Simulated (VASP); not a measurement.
# InSb: single point with LDA

Crystal: InSb.

```
CELL_PARAMETERS angstrom
0.00000 3.27951 3.27951
3.27951 0.00000 3.27951
3.27951 3.27951 0.00000
ATOMIC_POSITIONS crystal
In 0.00000 0.00000 0.00000
Sb 0.25000 0.25000 0.25000
```

```
Program             : VASP 6.6.1
Task                : single point
Functional          : LDA
Potentials or basis : VASP PAW LDA potentials, release 64 (In_d, Sb)
Cutoff              : 520 eV
k mesh              : 6 × 6 × 6
Occupations         : fermi-dirac, width 0.02 eV
Spin                : no spin polarisation
```

| Quantity | Value |
| --- | --- |
| Pressure | -2.0 GPa |
| Band gap on the k mesh | zero (filled and empty bands touch) |

Levels at points of the mesh, in eV from the Fermi level:
| k point | band 7 | band 8 | band 9 | band 10 | band 11 | band 12 |
| --- | --- | --- | --- | --- | --- | --- |
| (0.00, 0.00, 0.00) | -0.59 | -0.01 | -0.01 | -0.01 | 2.89 | 2.89 |
| (0.50, 0.00, 0.00) | -5.53 | -0.97 | -0.97 | 0.34 | 3.74 | 3.74 |
| (0.50, 0.50, 0.00) | -5.84 | -2.17 | -2.17 | 1.25 | 1.29 | 7.81 |

It took 9.4 s on 1 thread of Intel(R) Xeon(R) 6975P-C (Granite Rapids), with other jobs on the host, peak memory 0.17 GiB.

Caveat: semilocal functionals underestimate gaps, and a narrow one can read as zero; spin-orbit coupling is left out, which moves the levels of the heavy elements.
